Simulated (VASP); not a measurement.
Wanted: the native input for a VASP 6.6.1 run.

```yaml
Task: single point
Functional: PBEsol
Potentials_or_basis: VASP PAW PBE potentials, release 64 (Co, N, C)
Cutoff: 600 eV
k_mesh: 11 × 11 × 11
Occupations: fermi-dirac, width 0.05 eV
Spin: collinear spin, ferromagnetic start
Starting_moments: "[2.0, 0.0, 0.0] μB"
Hubbard_terms: Co d U = 4.0 eV
Dipole_correction: no
Further_INCAR_settings: ALGO = Normal; EDIFF = 1e-06; NBANDS = 20
```

The structure of CoCN lies in POSCAR:

```
CoCN
1.0
    1.4019882300      0.8094382820      3.6070378002
   -1.4019882300      0.8094382820      3.6070378002
    0.0000000000     -1.6188765640      3.6070378002
Co N C
1 1 1
Direct
    0.0025050000      0.0025050000      0.0025050000
    0.5618340000      0.5618340000      0.5618340000
    0.4448776700      0.4448776700      0.4448776700
```

These files were run (other wordings do the same):

INCAR

```
SYSTEM = CoCN
ALGO = Normal ; EDIFF = 1E-6
ENCUT = 600 ; GGA = PS
GGA_COMPAT = .False. ; ISIF = 2
ISMEAR = -1 ; ISPIN = 2
LASPH = .True. ; LCHARG = .True.
LDAU = .True. ; LDAUJ = 0 0 0
LDAUL = 2 -1 -1 ; LDAUPRINT = 1
LDAUTYPE = 2 ; LDAUU = 4 0 0
LELF = .True. ; LMAXMIX = 4
LORBIT = 11 ; LREAL = .False.
LVHAR = .True. ; LWAVE = .False.
MAGMOM = 2 0 0 ; NBANDS = 20
NELM = 200 ; PREC = Accurate
SIGMA = 0.05
```

KPOINTS

```
k-points
0
Gamma
  11 11 11
  0 0 0
```

Potentials or basis: VASP PAW PBE potentials, release 64 (Co, N, C).

Launch:

```console
$ cat potpaw_PBE.64/Co/POTCAR potpaw_PBE.64/N/POTCAR potpaw_PBE.64/C/POTCAR > POTCAR
$ mpirun -np 1 vasp_std > vasp.out
```

Results of the run:

The pressure is -0.5 GPa and the largest force is 2.030 eV/Å. The net moment is 1.61 μB per cell. The site moments are Co +1.48; N +0.10; C +0.02 μB and the valence electrons inside the program's atomic spheres are Co 8.54; N 3.83; C 2.48.

Caveat: the stress differs along the axes, from -6 to 2 GPa; the PAW data sets were made with another functional, which shifts forces and pressure a little; a cell with one magnetic atom can't hold antiferromagnetic order, which such compounds often take.

Wall time 5.1 min on 1 thread of Oxide Virtual Turin-like Processor, with other jobs on the host, peak memory 0.27 GiB.
